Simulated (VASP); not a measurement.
Wanted: the native input for a VASP 6.6.1 run.

```yaml
Task: single point
Functional: PBE
Potentials_or_basis: VASP PAW PBE potentials, release 64 (Au)
Cutoff: 500 eV
k_mesh: 20 × 20 × 11
Occupations: fermi-dirac, width 0.05 eV
Spin: no spin polarisation
Dipole_correction: no
Further_INCAR_settings: ALGO = Normal; EDIFF = 1e-06; NBANDS = 18
```

The structure of Au lies in POSCAR:

```
Au
1.0
    1.3970533341     -2.5301137544      0.0000000000
    1.3970533341      2.5301137544      0.0000000000
    0.0000000000      0.0000000000      4.8437402749
Au
2
Direct
    0.3346720300      0.6653279700      0.2500000000
    0.6653279700      0.3346720300      0.7500000000
```

These files were run (other wordings do the same):

INCAR

```
SYSTEM = Au
PREC = Accurate
ENCUT = 500
EDIFF = 1E-6
ISMEAR = -1
SIGMA = 0.05
LREAL = .False.
LASPH = .True.
NELM = 120
ALGO = Normal
ISIF = 2
LWAVE = .False.
LCHARG = .True.
GGA = PE
LELF = .True.
LVHAR = .True.
NBANDS = 18
GGA_COMPAT = .False.
```

KPOINTS

```
Automatic mesh
0
Gamma
  20 20 11
  0 0 0
```

Potentials or basis: VASP PAW PBE potentials, release 64 (Au).

Command:

```sh
$ cat potpaw_PBE.64/Au/POTCAR > POTCAR
$ mpirun -np 1 vasp_std > vasp.out
```

It gave:

* Pressure: 8.1 GPa
* Largest force: 0.024 eV/Å
* Band gap on the k mesh: zero (bands 11 and 12 overlap by 6.22 eV)

Caveat: the cell stands under pressure; spin-orbit coupling is left out, which moves the levels of the heavy elements.

It took 5.7 min on 1 thread of Oxide Virtual Turin-like Processor, on a shared host, peak memory 0.38 GiB.
